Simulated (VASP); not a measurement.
# NbC (Niobocarbide) (Fm-3m) in VASP: further runs

NbC (Niobocarbide) is run at these levels: LDA, PBEsol; tasks: single point.

All numbers are computed with VASP 6.6.1; they aren't measurements. Logs are shortened: lines on timing, memory, paths and dates and some standing lists are left out, and cuts for length are marked.

**1. The cell of the first run**

The structure is cubic, space group Fm-3m (No. 225). The conventional cell has a = 4.557 Å, b = 4.557 Å, c = 4.557 Å, α = 90.00°, β = 90.00°, γ = 90.00°. Within 3.0 Å of Nb (site symmetry m-3m) lie 6 C at 2.28 Å. C (site symmetry m-3m) has 6 Nb at 2.28 Å within 3.0 Å.

**2. Single point, LDA**

Input file INCAR:

```
ALGO = Normal
EDIFF = 1E-6
ENCUT = 600
GGA = CA
GGA_COMPAT = F
ISIF = 2
ISMEAR = -1
LASPH = T
LCHARG = F
LREAL = F
LWAVE = F
NBANDS = 16
NELM = 120
PREC = Accurate
SIGMA = 0.05
```

Input file KPOINTS:

```
k-points
0
Gamma
  10 10 10
```

Input file POSCAR:

```
NbC
1.0
    0.0000000000      2.2783758323      2.2783758323
    2.2783758323      0.0000000000      2.2783758323
    2.2783758323      2.2783758323      0.0000000000
Nb C
1 1
Direct
    0.0000000000      0.0000000000      0.0000000000
    0.5000000000      0.5000000000      0.5000000000
```

Potentials or basis: VASP PAW LDA potentials, release 64 (Nb_sv, C).

Started as:

```sh
cat potpaw_LDA.64/Nb_sv/POTCAR potpaw_LDA.64/C/POTCAR > POTCAR
mpirun -np 1 vasp_std > vasp.out
```

OUTCAR:

```text
EDIFF = 1E-6
   ENCUT = 600
   GGA = CA
   ISIF = 2
   ISMEAR = -1
   LASPH = T
   LREAL = F
   NELM = 120
   PREC = Accurate

 ion  position               nearest neighbor table
   1  0.000  0.000  0.000-   2 2.28   2 2.28   2 2.28   2 2.28   2 2.28   2 2.28
   2  0.500  0.500  0.500-   1 2.28   1 2.28   1 2.28   1 2.28   1 2.28   1 2.28

  LATTYP: Found a face centered cubic cell.
 ALAT       =     4.5567516646

  Lattice vectors:

 A1 = (   0.0000000000,   2.2783758323,   2.2783758323)
 A2 = (   2.2783758323,   0.0000000000,   2.2783758323)
 A3 = (   2.2783758323,   2.2783758323,   0.0000000000)

Analysis of symmetry for initial positions (statically):
=====================================================================
 Subroutine PRICEL returns:
 Original cell was already a primitive cell.

 Routine SETGRP: Setting up the symmetry group for a
 face centered cubic supercell.

 Subroutine GETGRP returns: Found 48 space group operations
 (whereof 48 operations were pure point group operations)
 out of a pool of 48 trial point group operations.

The static configuration has the point symmetry O_h .

Analysis of symmetry for dynamics (positions and initial velocities):
=====================================================================
 Subroutine PRICEL returns:
 Original cell was already a primitive cell.

 Routine SETGRP: Setting up the symmetry group for a
 face centered cubic supercell.

 Subroutine GETGRP returns: Found 48 space group operations
 (whereof 48 operations were pure point group operations)
 out of a pool of 48 trial point group operations.

The dynamic configuration has the point symmetry O_h .

 Subroutine INISYM returns: Found 48 space group operations
 (whereof 48 operations are pure point group operations),
 and found     1 'primitive' translations

----------------------------------------------------------------------------------------

                                     Primitive cell

  volume of cell :      23.6541

  direct lattice vectors                    reciprocal lattice vectors
     0.000000000  2.278375832  2.278375832    -0.219454575  0.219454575  0.219454575
     2.278375832  0.000000000  2.278375832     0.219454575 -0.219454575  0.219454575
     2.278375832  2.278375832  0.000000000     0.219454575  0.219454575 -0.219454575

  length of vectors
     3.222110002  3.222110002  3.222110002     0.380106474  0.380106474  0.380106474

  position of ions in fractional coordinates (direct lattice)
     0.000000000  0.000000000  0.000000000
     0.500000000  0.500000000  0.500000000

  ion indices of the primitive-cell ions
   primitive index   ion index
                 1           1
                 2           2

----------------------------------------------------------------------------------------

 KPOINTS: k-points

Automatic generation of k-mesh.
 Grid dimensions read from file:
 generate k-points for:   10   10   10

 Generating k-lattice:

  Cartesian coordinates                     Fractional coordinates (reciprocal lattice)
    -0.021945458  0.021945458  0.021945458     0.100000000  0.000000000  0.000000000
     0.021945458 -0.021945458  0.021945458     0.000000000  0.100000000  0.000000000
     0.021945458  0.021945458 -0.021945458     0.000000000  0.000000000  0.100000000

  Length of vectors
     0.038010647  0.038010647  0.038010647

  Shift w.r.t. Gamma in fractional coordinates (k-lattice)
     0.000000000  0.000000000  0.000000000

 Subroutine IBZKPT returns following result:
 ===========================================

 Found     47 irreducible k-points:

 Following reciprocal coordinates:
            Coordinates               Weight
  0.000000  0.000000  0.000000      1.000000
  0.100000  0.000000  0.000000      8.000000
  0.200000  0.000000  0.000000      8.000000
  0.300000  0.000000  0.000000      8.000000
  0.400000  0.000000  0.000000      8.000000
  0.500000  0.000000  0.000000      4.000000
[... 16 lines left out ...]
  0.300000  0.300000  0.000000      6.000000
  0.400000  0.300000  0.000000     24.000000
 [... further k-points ...]
   k-points           NKPTS =     47   k-points in BZ     NKDIM =     47   number of bands    NBANDS=     16
   number of dos      NEDOS =    301   number of ions     NIONS =      2
   total plane-waves  NPLWV =  21952
   dimension x,y,z NGX =    28 NGY =   28 NGZ =   28
   dimension x,y,z NGXF=    56 NGYF=   56 NGZF=   56
   ions per type =               1   1
   NGX,Y,Z   is equivalent  to a cutoff of  14.45, 14.45, 14.45 a.u.
   NGXF,Y,Z  is equivalent  to a cutoff of  28.89, 28.89, 28.89 a.u.
 SYSTEM =  unknown system
   PREC   = accura    normal or accurate (medium, high low for compatibility)
   ISTART =      0    job   : 0-new  1-cont  2-samecut
   ICHARG =      2    charge: 1-file 2-atom 10-const
   ISPIN  =      1    spin polarized calculation?
   LNONCOLLINEAR =      F non collinear calculations
   LSORBIT =      F    spin-orbit coupling
   LASPH  =      T    aspherical Exc in radial PAW
   ENCUT  =  600.0 eV  44.10 Ry    6.64 a.u.   6.44  6.44  6.44*2*pi/ulx,y,z
   NELM   =    120;   NELMIN=  2; NELMDL= -5     # of ELM steps
   EDIFF  = 0.1E-05   stopping-criterion for ELM
   LREAL  =      F    real-space projection
   EDIFFG = 0.1E-04   stopping-criterion for IOM
   NSW    =      0    number of steps for IOM
   IBRION =     -1    ionic relax: 0-MD 1-quasi-New 2-CG
   NFREE  =      0    steps in history (QN), initial steepest desc. (CG)
   ISIF   =      2    stress and relaxation
   ISYM   =      2    0-nonsym 1-usesym 2-fastsym
   POTIM  = 0.5000    time-step for ionic-motion
   TEBEG  =    0.0;   TEEND  =   0.0 temperature during run
   PSTRESS=    0.0 pullay stress
   NELECT =      17.0000    total number of electrons
   NUPDOWN=      -1.0000    fix difference up-down
   EMIN   =  10.00;   EMAX   =-10.00  energy-range for DOS
   EFERMI =   0.00;   METHOD = LEGACY
   ISMEAR =    -1;   SIGMA  =   0.05  broadening in eV -4-tet -1-fermi 0-gaus
   EFERMI_NEDOS =   21; number of points for ismear=-14 and -15
   IALGO  =     38    algorithm
   IMIX   =      4    mixing-type and parameters
     AMIX     =   0.40;   BMIX     =  1.00
     AMIX_MAG =   1.60;   BMIX_MAG =  1.00
  volume/ion in A,a.u.               =      11.83        79.81
  Fermi-wavevector in a.u.,A,eV,Ry     =   1.466411  2.771115 29.257449  2.150362
  Thomas-Fermi vector in A             =   2.582152
   LORBIT       =      0    0 simple, 1 ext, 2 COOP (PROOUT), +10 PAW based schemes
   GGA     = CA    functional components
   LHFCALC =     F    Hartree Fock is set to
   AEXX    =    0.0000 exact exchange contribution
   IVDW    =     0    specifies the selected vdW correction
   LEPSILON=     F    determine dielectric tensor
   LRPA    =     F    only Hartree local field effects (RPA)
 non-spin polarized calculation
  energy-cutoff  :      600.00
  volume of cell :       23.65
 maximum number of plane-waves:       804
 NGX is ok and might be reduce to    28
   NGX = 13   NGY = 13   NGZ = 13

 number of electron      17.0000000 magnetization

 Free energy of the ion-electron system (eV)
  ---------------------------------------------------
  ext. energy  EPLUGINS =         0.00000000
  ---------------------------------------------------
  free energy    TOTEN  =       -22.49932353 eV

  energy without entropy =      -22.49610181  energy(sigma->0) =      -22.49771267

 E-fermi :  11.5125     XC(G=0): -12.9914

 val. band max:       11.4204523337   @ k =   0.0000   0.0000   0.0000
 cond. band min:      11.6465962259   @ k =  -0.2000   0.2000   0.0000
 fundamental gap:      0.2261438922
 Fermi energy:        11.5125254898

 k-point     1 :       0.0000    0.0000    0.0000
  band No.  band energies     occupation
      1     -43.9451      2.00000
      2     -19.8585      2.00000
      3     -19.8585      2.00000
      4     -19.8585      2.00000
      5      -1.3948      2.00000
      6      10.3368      2.00000
[... 8 lines left out ...]
     15      21.5728      0.00000
     16      32.9375      0.00000

 k-point     2 :       0.1000    0.0000    0.0000
  band No.  band energies     occupation
      1     -43.9371      2.00000
      2     -19.9282      2.00000
      3     -19.8653      2.00000
      4     -19.8653      2.00000
      5      -1.1621      2.00000
      6       9.4310      2.00000
[... 8 lines left out ...]
     15      22.1163      0.00000
     16      31.2019      0.00000

 k-point     3 :       0.2000    0.0000    0.0000
  band No.  band energies     occupation
      1     -43.9161      2.00000
      2     -20.1066      2.00000
      3     -19.8830      2.00000
      4     -19.8830      2.00000
      5      -0.5120      2.00000
      6       7.9227      2.00000
[... 8 lines left out ...]
     15      23.2873      0.00000
     16      29.2149      0.00000

 k-point     4 :       0.3000    0.0000    0.0000
  band No.  band energies     occupation
      1     -43.8901      2.00000
      2     -20.3202      2.00000
      3     -19.9046      2.00000
      4     -19.9046      2.00000
      5       0.4251      2.00000
      6       6.3941      2.00000
[... 8 lines left out ...]
     15      24.2112      0.00000
     16      26.7762      0.00000

 k-point     5 :       0.4000    0.0000    0.0000
  band No.  band energies     occupation
      1     -43.8689      2.00000
      2     -20.4879      2.00000
      3     -19.9220      2.00000
      4     -19.9220      2.00000
      5       1.4458      2.00000
      6       5.0615      2.00000
[... 8 lines left out ...]
     15      24.6275      0.00000
     16      24.6275      0.00000

 k-point     6 :       0.5000    0.0000    0.0000
  band No.  band energies     occupation
      1     -43.8608      2.00000
      2     -20.5508      2.00000
      3     -19.9287      2.00000
      4     -19.9287      2.00000
      5       2.0350      2.00000
      6       4.3787      2.00000
[... 8 lines left out ...]
     15      23.7190      0.00000
     16      23.7190      0.00000

 k-point     7 :       0.1000    0.1000    0.0000
  band No.  band energies     occupation
      1     -43.9344      2.00000
      2     -19.9232      2.00000
      3     -19.8816      2.00000
      4     -19.8816      2.00000
      5      -1.0937      2.00000
      6       8.9890      2.00000
[... 8 lines left out ...]
     15      22.3068      0.00000
     16      30.9471      0.00000

 k-point     8 :       0.2000    0.1000    0.0000
  band No.  band energies     occupation
      1     -43.9178      2.00000
      2     -20.0555      2.00000
      3     -19.9068      2.00000
      4     -19.8935      2.00000
      5      -0.6126      2.00000
      6       7.7590      2.00000
[... 8 lines left out ...]
     15      23.3151      0.00000
     16      28.8588      0.00000

 k-point     9 :       0.3000    0.1000    0.0000
  band No.  band energies     occupation
      1     -43.8934      2.00000
      2     -20.2511      2.00000
      3     -19.9313      2.00000
      4     -19.9149      2.00000
      5       0.1717      2.00000
      6       6.5912      2.00000
[... 8 lines left out ...]
     15      24.1471      0.00000
     16      26.9918      0.00000
[... 172 lines left out ...]
 k-point    19 :       0.5000    0.2000    0.0000
  band No.  band energies     occupation
      1     -43.8512      2.00000
      2     -20.4493      2.00000
      3     -20.0664      2.00000
      4     -19.9874      2.00000
      5       1.1767      2.00000
      6       5.5406      2.00000
[... 8 lines left out ...]
     15      23.8298      0.00000
     16      25.2516      0.00000

 k-point    20 :      -0.4000    0.2000    0.0000
  band No.  band energies     occupation
      1     -43.8495      2.00000
      2     -20.4535      2.00000
      3     -20.1029      2.00000
      4     -19.9640      2.00000
      5       1.4143      2.00000
      6       5.2563      2.00000
[... 8 lines left out ...]
     15      23.9251      0.00000
     16      24.8935      0.00000

 k-point    21 :      -0.3000    0.2000    0.0000
  band No.  band energies     occupation
      1     -43.8609      2.00000
      2     -20.3832      2.00000
      3     -20.1002      2.00000
      4     -19.9296      2.00000
      5       1.1685      2.00000
      6       5.4891      2.00000
[... 8 lines left out ...]
     15      23.7599      0.00000
     16      25.1168      0.00000

 k-point    22 :      -0.2000    0.2000    0.0000
  band No.  band energies     occupation
      1     -43.8810      2.00000
      2     -20.2813      2.00000
      3     -20.0411      2.00000
      4     -19.8972      2.00000
      5       0.5581      2.00000
      6       6.2258      2.00000
[... 8 lines left out ...]
     15      23.9666      0.00000
     16      25.3858      0.00000

 k-point    23 :       0.3000    0.3000    0.0000
  band No.  band energies     occupation
      1     -43.8718      2.00000
      2     -20.2729      2.00000
      3     -20.0150      2.00000
      4     -20.0150      2.00000
      5       0.1430      2.00000
      6       6.4097      2.00000
[... 8 lines left out ...]
     15      25.0203      0.00000
     16      26.3365      0.00000

 k-point    24 :       0.4000    0.3000    0.0000
  band No.  band energies     occupation
      1     -43.8551      2.00000
      2     -20.3602      2.00000
      3     -20.0611      2.00000
      4     -20.0400      2.00000
      5       0.3086      2.00000
      6       6.5762      2.00000
[... 8 lines left out ...]
     15      23.5743      0.00000
     16      26.3700      0.00000

 [... further k-points ...]
[... 5 lines left out ...]
  --------------------------------------------------------------------------------------
  -------------------------------------------------------------------------------------
  Total       -3.5713045     -3.5713045     -3.5713045     -0.0000000      0.0000000      0.0000000
  in kB     -241.8974956   -241.8974956   -241.8974956     -0.0000000      0.0000000      0.0000000
  external PRESSURE =    -241.8974956 kB  Pullay stress =       0.0000000 kB

 VOLUME and BASIS-vectors are now :
 -----------------------------------------------------------------------------
  energy-cutoff  :      600.00
  volume of cell :       23.65
      direct lattice vectors                 reciprocal lattice vectors
     0.000000000  2.278375832  2.278375832    -0.219454575  0.219454575  0.219454575
     2.278375832  0.000000000  2.278375832     0.219454575 -0.219454575  0.219454575
     2.278375832  2.278375832  0.000000000     0.219454575  0.219454575 -0.219454575

 POSITION                                       TOTAL-FORCE (eV/Angst)
 -----------------------------------------------------------------------------------
      0.00000      0.00000      0.00000         0.000000     -0.000000      0.000000
      2.27838      2.27838      2.27838        -0.000000      0.000000     -0.000000
 -----------------------------------------------------------------------------------
    total drift:                               -0.000000      0.000000      0.000000

  FREE ENERGIE OF THE ION-ELECTRON SYSTEM (eV)
  ---------------------------------------------------
  free  energy   TOTEN  =       -22.4993235293 eV

  energy  without entropy=      -22.4961018086  energy(sigma->0) =      -22.49771267
```

Run time: 22 s. Hardware: 1 thread of Intel Xeon 6975P-C, shared host; peak memory 0.16 GiB.

Results:

| Property | Result |
| --- | --- |
| Free energy | -22.4993 eV |
| Pressure | -24.2 GPa |

**3. Single point, PBEsol**

This run uses another cell than the first one, of 11.16 Å³/atom, 0.943 times its volume.

Input file INCAR:

```
SYSTEM = NbC
  PREC = Accurate
  ENCUT = 600
  EDIFF = 1E-6
  ISMEAR = -1
  SIGMA = 0.05
  LREAL = .FALSE.
  LASPH = .TRUE.
  NELM = 120
  ALGO = Normal
  ISIF = 2
  LWAVE = .FALSE.
  LCHARG = .FALSE.
  GGA = PS
  NBANDS = 16
  GGA_COMPAT = .FALSE.
```

Input file KPOINTS:

```
regular mesh
0
G
  8 8 8
  0 0 0
```

Input file POSCAR:

```
NbC
1.0
    0.0000000000      2.2345500000      2.2345500000
    2.2345500000      0.0000000000      2.2345500000
    2.2345500000      2.2345500000      0.0000000000
Nb C
1 1
Direct
    0.0000000000      0.0000000000      0.0000000000
    0.5000000000      0.5000000000      0.5000000000
```

Potentials or basis: VASP PAW PBE potentials, release 64 (Nb_sv, C).

Started as:

```sh
cat potpaw_PBE.64/Nb_sv/POTCAR potpaw_PBE.64/C/POTCAR > POTCAR
mpirun -np 1 vasp_std > vasp.out
```

It took 7.3 s on 1 thread of Intel Xeon 6975P-C (Granite Rapids), shared host; peak memory 0.16 GiB.

Results (log left out):

```
Free energy : -21.8512 eV
Pressure    : -4.5 GPa
```

Levels at points of the mesh, in eV from the Fermi level:
| k point | band 6 | band 7 | band 8 | band 9 | band 10 | band 11 | band 12 | band 13 |
| --- | --- | --- | --- | --- | --- | --- | --- | --- |
| (0.00, 0.00, 0.00) | -1.46 | -1.46 | -1.46 | -0.32 | -0.32 | -0.32 | 0.22 | 0.22 |
| (0.50, 0.00, 0.00) | -7.72 | -5.25 | -5.25 | 2.02 | 2.02 | 3.46 | 5.61 | 8.85 |
| (0.50, 0.50, 0.00) | -4.34 | -3.98 | -1.42 | -1.42 | 1.87 | 3.13 | 3.13 | 6.41 |

Caveat: the PAW data sets were made with another functional, which shifts forces and pressure a little.
